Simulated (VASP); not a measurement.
# ZnGa15N16 (a cell with a defect) in VASP: relaxation of the atoms with PBE

Aim: the relaxation of the atoms of ZnGa15N16 (a cell with a defect) with PBE.

Program: VASP 6.6.1. These are calculated values, not measurements. Logs are shortened: lines on timing, memory, paths and dates and some standing lists are left out, and cuts for length are marked.

## (1) The cell of the first run

The cell holds a defect, 32 atoms: a = 6.437 Å, b = 6.437 Å, c = 10.487 Å, α = 90.00°, β = 90.00°, γ = 120.00°.

## (2) Relaxation of the atoms, PBE

The input, INCAR:

```
SYSTEM = ZnGa15N16
  PREC = Accurate
  ENCUT = 520
  EDIFF = 1E-7
  ISMEAR = -1
  SIGMA = 0.01
  LREAL = Auto
  LASPH = .TRUE.
  NELM = 120
  ALGO = Normal
  ISIF = 2
  LWAVE = .FALSE.
  LCHARG = .FALSE.
  GGA = PE
  IBRION = 2
  NSW = 100
  EDIFFG = -0.03
  GGA_COMPAT = .FALSE.
  NELMIN = 4
```

The input, KPOINTS:

```
Automatic mesh
0
Gamma
  1 1 1
  0.25 0.25 0.25
```

The input, POSCAR:

```
ZnGa15N16
1.0
    6.4372426900      0.0000000000      0.0000000000
   -3.2186213500      5.5748157000      0.0000000000
    0.0000000000      0.0000000000     10.4870679900
Ga N Zn
15 16 1
Direct
    0.3333333300      0.1666666700      0.2495684300
    0.1666666700      0.3333333300      0.4995684300
    0.3333333300      0.1666666700      0.7495684300
    0.1666666700      0.3333333300      0.9995684300
    0.3333333300      0.6666666700      0.2495684300
    0.1666666700      0.8333333300      0.4995684300
    0.3333333300      0.6666666700      0.7495684300
    0.1666666700      0.8333333300      0.9995684300
    0.8333333300      0.1666666700      0.2495684300
    0.8333333300      0.1666666700      0.7495684300
    0.6666666700      0.3333333300      0.9995684300
    0.8333333300      0.6666666700      0.2495684300
    0.6666666700      0.8333333300      0.4995684300
    0.8333333300      0.6666666700      0.7495684300
    0.6666666700      0.8333333300      0.9995684300
    0.3333333300      0.1666666700      0.4379315700
    0.1666666700      0.3333333300      0.1879315700
    0.3333333300      0.1666666700      0.9379315700
    0.1666666700      0.3333333300      0.6879315700
    0.3333333300      0.6666666700      0.4379315700
    0.1666666700      0.8333333300      0.1879315700
    0.3333333300      0.6666666700      0.9379315700
    0.1666666700      0.8333333300      0.6879315700
    0.8333333300      0.1666666700      0.4379315700
    0.6666666700      0.3333333300      0.1879315700
    0.8333333300      0.1666666700      0.9379315700
    0.6666666700      0.3333333300      0.6879315700
    0.8333333300      0.6666666700      0.4379315700
    0.6666666700      0.8333333300      0.1879315700
    0.8333333300      0.6666666700      0.9379315700
    0.6666666700      0.8333333300      0.6879315700
    0.6666666700      0.3333333300      0.4995684300
```

Potentials or basis: VASP PAW PBE potentials, release 64 (Ga_d, N, Zn).

On the command line:

```
cat potpaw_PBE.64/Ga_d/POTCAR potpaw_PBE.64/N/POTCAR potpaw_PBE.64/Zn/POTCAR > POTCAR
mpirun -np 1 vasp_std > vasp.out
```

OUTCAR:

```text
SYSTEM = ZnGa15N16
   PREC = Accurate
   ENCUT = 520
   EDIFF = 1E-7
   ISMEAR = -1
   LREAL = Auto
   LASPH = .TRUE.
   NELM = 120
   ISIF = 2
   GGA = PE
   IBRION = 2
   NSW = 100
   EDIFFG = -0.03
   NELMIN = 4

 ion  position               nearest neighbor table
   1  0.333  0.167  0.250-  17 1.97  25 1.97  21 1.97  16 1.98
   2  0.167  0.333  0.500-  16 1.97  24 1.97  20 1.97  19 1.98
   3  0.333  0.167  0.750-  19 1.97  27 1.97  23 1.97  18 1.98
   4  0.167  0.333  1.000-  18 1.97  26 1.97  22 1.97  17 1.98
   5  0.333  0.667  0.250-  21 1.97  29 1.97  17 1.97  20 1.98
   6  0.167  0.833  0.500-  20 1.97  28 1.97  16 1.97  23 1.98
[... 24 lines left out ...]
  31  0.667  0.833  0.688-  14 1.97   7 1.97  10 1.97  13 1.98
  32  0.667  0.333  0.500-  24 1.97  16 1.97  28 1.97  27 1.98

  LATTYP: Found a hexagonal cell.
 ALAT       =     6.4372426900
 C/A-ratio  =     1.6291242221

  Lattice vectors:

 A1 = (   6.4372426900,   0.0000000000,   0.0000000000)
 A2 = (  -3.2186213500,   5.5748157000,   0.0000000000)
 A3 = (   0.0000000000,   0.0000000000,  10.4870679900)

Analysis of symmetry for initial positions (statically):
=====================================================================
 Subroutine PRICEL returns:
 Original cell was already a primitive cell.

 Routine SETGRP: Setting up the symmetry group for a
 hexagonal supercell.

 Subroutine GETGRP returns: Found  6 space group operations
 (whereof  6 operations were pure point group operations)
 out of a pool of 24 trial point group operations.

The static configuration has the point symmetry C_3v.

Analysis of symmetry for dynamics (positions and initial velocities):
=====================================================================
 Subroutine PRICEL returns:
 Original cell was already a primitive cell.

 Routine SETGRP: Setting up the symmetry group for a
 hexagonal supercell.

 Subroutine GETGRP returns: Found  6 space group operations
 (whereof  6 operations were pure point group operations)
 out of a pool of 24 trial point group operations.

The dynamic configuration has the point symmetry C_3v.

 Subroutine INISYM returns: Found  6 space group operations
 (whereof  6 operations are pure point group operations),
 and found     1 'primitive' translations

----------------------------------------------------------------------------------------

                                     Primitive cell

  volume of cell :     376.3436

  direct lattice vectors                    reciprocal lattice vectors
     6.437242690  0.000000000  0.000000000     0.155346015  0.089689064  0.000000000
    -3.218621350  5.574815700  0.000000000     0.000000000  0.179378127  0.000000000
     0.000000000  0.000000000 10.487067990     0.000000000  0.000000000  0.095355537

  length of vectors
     6.437242690  6.437242693 10.487067990     0.179378127  0.179378127  0.095355537

  position of ions in fractional coordinates (direct lattice)
     0.333333330  0.166666670  0.249568430
     0.166666670  0.333333330  0.499568430
     0.333333330  0.166666670  0.749568430
     0.166666670  0.333333330  0.999568430
     0.333333330  0.666666670  0.249568430
     0.166666670  0.833333330  0.499568430
[... 24 lines left out ...]
     0.666666670  0.833333330  0.687931570
     0.666666670  0.333333330  0.499568430

  ion indices of the primitive-cell ions
   primitive index   ion index
                 1           1
                 2           2
                 3           3
                 4           4
                 5           5
                 6           6
[... 24 lines left out ...]
                31          31
                32          32

----------------------------------------------------------------------------------------

 KPOINTS: Automatic mesh

Automatic generation of k-mesh.
 Grid dimensions read from file:
 generate k-points for:    1    1    1

 Generating k-lattice:

  Cartesian coordinates                     Fractional coordinates (reciprocal lattice)
     0.155346015  0.089689064  0.000000000     1.000000000 -0.000000000  0.000000000
     0.000000000  0.179378127  0.000000000     0.000000000  1.000000000  0.000000000
     0.000000000  0.000000000  0.095355537     0.000000000  0.000000000  1.000000000

  Length of vectors
     0.179378127  0.179378127  0.095355537

  Shift w.r.t. Gamma in fractional coordinates (k-lattice)
     0.250000000  0.250000000  0.250000000

 Subroutine IBZKPT returns following result:
 ===========================================

 Found      1 irreducible k-points:

 Following reciprocal coordinates:
            Coordinates               Weight
  0.250000  0.250000  0.250000     12.000000
   k-points           NKPTS =      1   k-points in BZ     NKDIM =      1   number of bands    NBANDS=    172
   number of dos      NEDOS =    301   number of ions     NIONS =     32
   total plane-waves  NPLWV = 184320
   dimension x,y,z NGX =    48 NGY =   48 NGZ =   80
   dimension x,y,z NGXF=    96 NGYF=   96 NGZF=  160
   ions per type =              15  16   1
   NGX,Y,Z   is equivalent  to a cutoff of  12.40, 12.40, 12.68 a.u.
   NGXF,Y,Z  is equivalent  to a cutoff of  24.79, 24.79, 25.36 a.u.
 SYSTEM =  ZnGa15N16
   PREC   = accura    normal or accurate (medium, high low for compatibility)
   ISTART =      0    job   : 0-new  1-cont  2-samecut
   ICHARG =      2    charge: 1-file 2-atom 10-const
   ISPIN  =      1    spin polarized calculation?
   LNONCOLLINEAR =      F non collinear calculations
   LSORBIT =      F    spin-orbit coupling
   LASPH  =      T    aspherical Exc in radial PAW
   ENCUT  =  520.0 eV  38.22 Ry    6.18 a.u.  11.97 11.97 19.50*2*pi/ulx,y,z
   NELM   =    120;   NELMIN=  4; NELMDL= -5     # of ELM steps
   EDIFF  = 0.1E-06   stopping-criterion for ELM
   LREAL  =      T    real-space projection
   EDIFFG = -.3E-01   stopping-criterion for IOM
   NSW    =    100    number of steps for IOM
   IBRION =      2    ionic relax: 0-MD 1-quasi-New 2-CG
   NFREE  =      1    steps in history (QN), initial steepest desc. (CG)
   ISIF   =      2    stress and relaxation
   ISYM   =      2    0-nonsym 1-usesym 2-fastsym
   POTIM  = 0.5000    time-step for ionic-motion
   TEBEG  =    0.0;   TEEND  =   0.0 temperature during run
   PSTRESS=    0.0 pullay stress
   NELECT =     287.0000    total number of electrons
   NUPDOWN=      -1.0000    fix difference up-down
   EMIN   =  10.00;   EMAX   =-10.00  energy-range for DOS
   EFERMI =   0.00;   METHOD = LEGACY
   ISMEAR =    -1;   SIGMA  =   0.01  broadening in eV -4-tet -1-fermi 0-gaus
   EFERMI_NEDOS =   21; number of points for ismear=-14 and -15
   IALGO  =     38    algorithm
   IMIX   =      4    mixing-type and parameters
     AMIX     =   0.40;   BMIX     =  1.00
     AMIX_MAG =   1.60;   BMIX_MAG =  1.00
  volume/ion in A,a.u.               =      11.76        79.37
  Fermi-wavevector in a.u.,A,eV,Ry     =   1.495687  2.826438 30.437304  2.237079
  Thomas-Fermi vector in A             =   2.607800
   LORBIT       =      0    0 simple, 1 ext, 2 COOP (PROOUT), +10 PAW based schemes
   GGA     = PE    functional components
   LHFCALC =     F    Hartree Fock is set to
   AEXX    =    0.0000 exact exchange contribution
   IVDW    =     0    specifies the selected vdW correction
   LEPSILON=     F    determine dielectric tensor
   LRPA    =     F    only Hartree local field effects (RPA)
 conjugate gradient relaxation of ions
 non-spin polarized calculation
  energy-cutoff  :      520.00
  volume of cell :      376.34
 maximum number of plane-waves:     10144
 NGX is ok and might be reduce to    48
   NGX = 23   NGY = 23   NGZ = 39

--------------------------------------- Ionic step        1  -------------------------------------------

 number of electron     286.9999677 magnetization

 Free energy of the ion-electron system (eV)
  ---------------------------------------------------
  ext. energy  EPLUGINS =         0.00000000
  ---------------------------------------------------
  free energy    TOTEN  =      -193.81689581 eV

  energy without entropy =     -193.80156294  energy(sigma->0) =     -193.80922938

------------------------ aborting loop because EDIFF is reached ----------------------------------------

  FORCE on cell =-STRESS in cart. coord.  units (eV):
  Direction    XX          YY          ZZ          XY          YZ          ZX
  --------------------------------------------------------------------------------------
  -------------------------------------------------------------------------------------
  Total       -2.5539961     -2.5539961      4.2124633      0.0000000      0.0000000     -0.0000000
  in kB      -10.8729234    -10.8729234     17.9333834      0.0000000      0.0000000     -0.0000000
  external PRESSURE =      -1.2708211 kB  Pullay stress =       0.0000000 kB

 VOLUME and BASIS-vectors are now :
 -----------------------------------------------------------------------------
  energy-cutoff  :      520.00
  volume of cell :      376.34
      direct lattice vectors                 reciprocal lattice vectors
     6.437242690  0.000000000  0.000000000     0.155346015  0.089689064  0.000000000
    -3.218621350  5.574815700  0.000000000     0.000000000  0.179378127  0.000000000
     0.000000000  0.000000000 10.487067990     0.000000000  0.000000000  0.095355537
[... 495 lines left out ...]
      1.60962      4.64586      7.21844         0.003824      0.002208      0.000536
      3.21862      1.85827      5.24505         0.000000     -0.000000      0.032545
 -----------------------------------------------------------------------------------
    total drift:                                0.000001     -0.000005      0.003583

  FREE ENERGIE OF THE ION-ELECTRON SYSTEM (eV)
  ---------------------------------------------------
  free  energy   TOTEN  =      -193.9197313667 eV

  energy  without entropy=     -193.9047661921  energy(sigma->0) =     -193.91224878

--------------------------------------- Ionic step        9  -------------------------------------------

 number of electron     286.9999718 magnetization

 Free energy of the ion-electron system (eV)
  ---------------------------------------------------
  ext. energy  EPLUGINS =         0.00000000
  ---------------------------------------------------
  free energy    TOTEN  =      -193.91978187 eV

  energy without entropy =     -193.90481424  energy(sigma->0) =     -193.91229805

 E-fermi :   4.4064     XC(G=0): -11.5091

 val. band max:        4.4059650598   @ k =   0.2500   0.2500   0.2500
 cond. band min:       8.7571169644   @ k =   0.2500   0.2500   0.2500
 fundamental gap:      4.3511519047
 Fermi energy:         4.4063601372

 k-point     1 :       0.2500    0.2500    0.2500
  band No.  band energies     occupation
      1     -10.5900      2.00000
      2     -10.3673      2.00000
      3     -10.3247      2.00000
      4     -10.2973      2.00000
      5     -10.1913      2.00000
      6     -10.1712      2.00000
[... 147 lines left out ...]
    154      10.7011      0.00000
    155      10.7234      0.00000
 [bands above 155 left out]

------------------------ aborting loop because EDIFF is reached ----------------------------------------

  FORCE on cell =-STRESS in cart. coord.  units (eV):
  Direction    XX          YY          ZZ          XY          YZ          ZX
  --------------------------------------------------------------------------------------
  -------------------------------------------------------------------------------------
  Total       -1.9207220     -1.9207220      3.5755273      0.0000000      0.0000000      0.0000000
  in kB       -8.1769362     -8.1769362     15.2218066      0.0000000      0.0000000      0.0000000
  external PRESSURE =      -0.3773552 kB  Pullay stress =       0.0000000 kB

 VOLUME and BASIS-vectors are now :
 -----------------------------------------------------------------------------
  energy-cutoff  :      520.00
  volume of cell :      376.34
      direct lattice vectors                 reciprocal lattice vectors
     6.437242690  0.000000000  0.000000000     0.155346015  0.089689064  0.000000000
    -3.218621350  5.574815700  0.000000000     0.000000000  0.179378127  0.000000000
     0.000000000  0.000000000 10.487067990     0.000000000  0.000000000  0.095355537
[... 33 lines left out ...]
      1.60950      4.64579      7.21836         0.008296      0.004790      0.001667
      3.21862      1.85827      5.24623        -0.000000     -0.000000      0.029715
 -----------------------------------------------------------------------------------
    total drift:                                0.000002     -0.000005      0.004385

  FREE ENERGIE OF THE ION-ELECTRON SYSTEM (eV)
  ---------------------------------------------------
  free  energy   TOTEN  =      -193.9197818685 eV

  energy  without entropy=     -193.9048142393  energy(sigma->0) =     -193.91229805

 reached required accuracy - stopping structural energy minimisation
```

Run time: 28 min. Hardware: 1 thread of Intel Xeon 8259CL, shared host; peak memory 0.53 GiB.

Results:

| Property | Result |
| --- | --- |
| Free energy | -193.9198 eV |
| Energy gained by relaxing | 3.2 meV/atom |
| Ionic steps | 9 |
| Pressure after relaxing | 0.0 GPa |
| Largest force after relaxing | 0.030 eV/Å |
| Band gap on the k mesh | zero (an odd number of electrons rules out a gap without spin polarisation) |

Forces on the atoms (eV/Å):
```
Ga   0.007  0.004 -0.008
Ga   0.000 -0.001 -0.002
Ga  -0.003 -0.002  0.004
Ga   0.000 -0.002 -0.007
Ga   0.000  0.000 -0.002
Ga  -0.001  0.000 -0.002
Ga   0.000  0.000 -0.015
Ga  -0.002  0.001 -0.007
Ga  -0.007  0.004 -0.008
Ga   0.003 -0.002  0.004
Ga   0.000  0.000 -0.007
Ga   0.000 -0.008 -0.008
Ga   0.001  0.000 -0.002
Ga   0.000  0.003  0.004
Ga   0.002  0.001 -0.007
N    0.004  0.002 -0.003
N    0.000 -0.003  0.010
N    0.007  0.004  0.003
N    0.000 -0.010  0.002
N    0.000  0.000  0.002
N   -0.003  0.001  0.010
N    0.000  0.000  0.001
N   -0.008  0.005  0.002
N   -0.004  0.002 -0.003
N    0.000  0.000  0.002
N   -0.007  0.004  0.003
N    0.000  0.000 -0.007
N    0.000 -0.004 -0.003
N    0.003  0.001  0.010
N    0.000 -0.008  0.003
N    0.008  0.005  0.002
Zn   0.000  0.000  0.030
```

Stress tensor (GPa, compression positive):
```
-0.82  0.00  0.00
 0.00 -0.82  0.00
 0.00  0.00  1.52
```

The path:
```tsv
step	energy change (eV)	largest force (eV/Å)	pressure (GPa)
1	0.0000	1.0443	-0.13
2	-0.0947	0.1836	-0.04
3	-0.0950	0.1746	-0.05
4	-0.1017	0.0587	-0.03
5	-0.1017	0.0607	-0.04
6	-0.1025	0.0343	-0.04
7	-0.1026	0.0364	-0.04
8	-0.1028	0.0325	-0.04
9	-0.1029	0.0297	-0.04
```

Final structure:
```cif
data_structure
_symmetry_space_group_name_H-M 'P 1'
_symmetry_Int_Tables_number 1
_cell_length_a 6.4372
_cell_length_b 6.4372
_cell_length_c 10.4871
_cell_angle_alpha 90.000
_cell_angle_beta 90.000
_cell_angle_gamma 120.000
_cell_volume 376.34
loop_
_atom_site_label
_atom_site_type_symbol
_atom_site_fract_x
_atom_site_fract_y
_atom_site_fract_z
_atom_site_occupancy
Ga1 Ga 0.33289 0.16645 0.24998 1
Ga2 Ga 0.16633 0.33265 0.49899 1
Ga3 Ga 0.33356 0.16678 0.74889 1
Ga4 Ga 0.16683 0.33365 0.99928 1
Ga5 Ga 0.33333 0.66667 0.24932 1
Ga6 Ga 0.16633 0.83367 0.49899 1
Ga7 Ga 0.33333 0.66667 0.74869 1
Ga8 Ga 0.16683 0.83317 0.99928 1
Ga9 Ga 0.83355 0.16645 0.24998 1
Ga10 Ga 0.83322 0.16678 0.74889 1
Ga11 Ga 0.66667 0.33333 0.99906 1
Ga12 Ga 0.83355 0.66711 0.24998 1
Ga13 Ga 0.66735 0.83367 0.49899 1
Ga14 Ga 0.83322 0.66644 0.74889 1
Ga15 Ga 0.66635 0.83317 0.99928 1
N1 N 0.32571 0.16286 0.43646 1
N2 N 0.16699 0.33398 0.18758 1
N3 N 0.33270 0.16635 0.93868 1
N4 N 0.16665 0.33329 0.68831 1
N5 N 0.33333 0.66667 0.43814 1
N6 N 0.16699 0.83301 0.18758 1
N7 N 0.33333 0.66667 0.93778 1
N8 N 0.16665 0.83335 0.68831 1
N9 N 0.83714 0.16286 0.43646 1
N10 N 0.66667 0.33333 0.18792 1
N11 N 0.83365 0.16635 0.93868 1
N12 N 0.66667 0.33333 0.69435 1
N13 N 0.83714 0.67429 0.43646 1
N14 N 0.66602 0.83301 0.18758 1
N15 N 0.83365 0.66730 0.93868 1
N16 N 0.66671 0.83335 0.68831 1
Zn1 Zn 0.66667 0.33333 0.50026 1
```

Levels at points of the mesh, in eV from the Fermi level:
```tsv
k point	band 141	band 142	band 143	band 144	band 145	band 146	band 147	band 148
(0.25, 0.25, 0.25)	-0.54	-0.41	-0.05	0.00	4.35	5.12	5.30	5.33
```

Caveat: the k points lie up to 1.13 Å⁻¹ apart, too coarse for converged energies and pressures of a metal.

The gap in the log of VASP goes by the Fermi energy; the results here count the filled bands.